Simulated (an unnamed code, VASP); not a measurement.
# GaAs: VASP beside the unnamed code

INCAR

```
ALGO     = Normal         # electronic algorithm
EDIFF    = 1E-6           # SCF threshold, eV
ENCUT    = 500            # plane-wave cutoff, eV
GGA      = PE             # functional
GGA_COMPAT= False        
ISIF     = 2              # what is computed and relaxed
ISMEAR   = -1             # smearing method
LASPH    = True           # aspherical terms in the spheres
LCHARG   = False          # write CHGCAR
LREAL    = False          # projectors in reciprocal space
LWAVE    = False          # write WAVECAR
NBANDS   = 16             # bands
NELM     = 120            # most SCF steps
PREC     = Accurate       # precision mode
SIGMA    = 0.03           # smearing width, eV
```

KPOINTS

```
k-points
0
Gamma
  5 5 5
```

The input POSCAR:

```
GaAs
1.0
    0.0000000000      2.6958900000      2.6958900000
    2.6958900000      0.0000000000      2.6958900000
    2.6958900000      2.6958900000      0.0000000000
Ga As
1 1
Direct
    0.0000000000      0.0000000000      0.0000000000
    0.5000000000      0.5000000000      0.5000000000
```

input.yaml

```yaml
crystal:
  lattice:
    - [0.0, 2.69589, 2.69589]
    - [2.69589, 0.0, 2.69589]
    - [2.69589, 2.69589, 0.0]
  atoms:
    - { symbol: Ga, position: [0.0, 0.0, 0.0] }
    - { symbol: As, position: [0.5, 0.5, 0.5] }
kpoints:
  mp_grid: { grid: [5, 5, 5] }
scf:
  occupations: { method: fermi_dirac, width: 0.03 }
hamiltonian:
  xc: pbe
  pseudopotentials: { kind: all_electron, lapw: { basis_error: 0.002 } }
output:
  forces: true
  stress: true
  eigenvalues: true
```

Alike in both runs: task single point; functional PBE; k mesh 5 × 5 × 5; occupations fermi-dirac, width 0.03 eV; no spin polarisation.

```csv
,VASP,unnamed code
version,VASP 6.6.1,unnamed code
potentials or method,"VASP PAW PBE potentials, release 64 (Ga_d, As), cutoff 500 eV","all-electron LAPW, scalar-relativistic"
```

VASP gave:

| Property | Result |
| --- | --- |
| gap on the k mesh at the Fermi level (eV) | none |
| pressure (GPa) | 0.6 |

Problem. Estimate the unnamed code's values.

Solution. gap on the k mesh at the Fermi level (eV): none; pressure (GPa): 0.5.

A gap of «none» marks a metal or a gap that the smearing closes. The unnamed code ran all-electron here, and VASP with PAW potentials.

The k mesh is coarse, so the values compare programs but aren't converged. Noted on the unnamed code's run: the k mesh is thin for a metal, which can move the energy by tens of meV per atom.

Time and hardware:

- unnamed code: 3.2 s of wall time on 1 thread of an Arm Neoverse V1, started by `dft run input.yaml --threads 1 --pin off --max-ram 3072MiB --backend cpu --events-out ev --progress --plain --runs-dir out`.

Each run was timed once on a host shared with other jobs, which can slow it. A time includes anything else that the run computed. The unnamed code was a development build.
